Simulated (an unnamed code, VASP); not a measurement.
Two plane-wave programs on CuRu2

```xyz
6
Lattice="0.0000 3.5497 3.5497 3.5497 0.0000 3.5497 3.5497 3.5497 0.0000" Properties=species:S:1:pos:R:3 pbc="T T T"
Cu    0.0000    0.0000    0.0000
Cu    1.7749    1.7749    1.7749
Ru    4.4371    4.4371    4.4371
Ru    4.4371    2.6623    2.6623
Ru    2.6623    4.4371    2.6623
Ru    2.6623    2.6623    4.4371
```

Change from the starting cell: species swapped into the CeAl2 type (Fd-3m, No. 227).

Alike in both runs: functional PBE; k mesh 10 × 10 × 10; occupations gaussian, width 0.1 eV; no spin polarisation.

The unnamed code relaxed the structure, and its values are those at the end. VASP's run is a single point on that final structure, the one shown.

|  | VASP | unnamed code |
| --- | --- | --- |
| version | VASP 6.6.1 | unnamed code |
| potentials or method | VASP PAW PBE potentials, release 64 (Cu, Ru_pv) | scalar-relativistic, plane waves, PAW |
| plane-wave cutoff (eV) | 520 | 420 |
| valence electrons in the cell | 78 | 102 |

VASP gave:

* gap on the k mesh at the Fermi level (eV): none
* pressure (GPa): 0.1

Task: Which values does the unnamed code return?

Result: gap on the k mesh at the Fermi level (eV): none; pressure (GPa): 0.0.

A gap of «none» marks a metal or a gap that the smearing closes. VASP's potentials hold 78 valence electrons a cell and the unnamed code's 102, so a difference there can come from the potentials and not from the codes.

How long it took:

|  | unnamed code | VASP |
| --- | --- | --- |
| wall time | 48 s | not given |
| run on | 1 thread | 1 core |
| processor | Arm Neoverse V2 | Intel Xeon 6975P-C (Granite Rapids) |
| launch command | `dft run input.yaml --threads 1 --pin off --max-ram 2560MiB --backend cpu --events-out ev --progress --plain --runs-dir out` | `mpirun -np 1 vasp_std > vasp.out` |

Each run was timed once on a shared host, so it is rough. The unnamed code's time covers its whole relaxation, of 4 steps. The unnamed code was a development build.
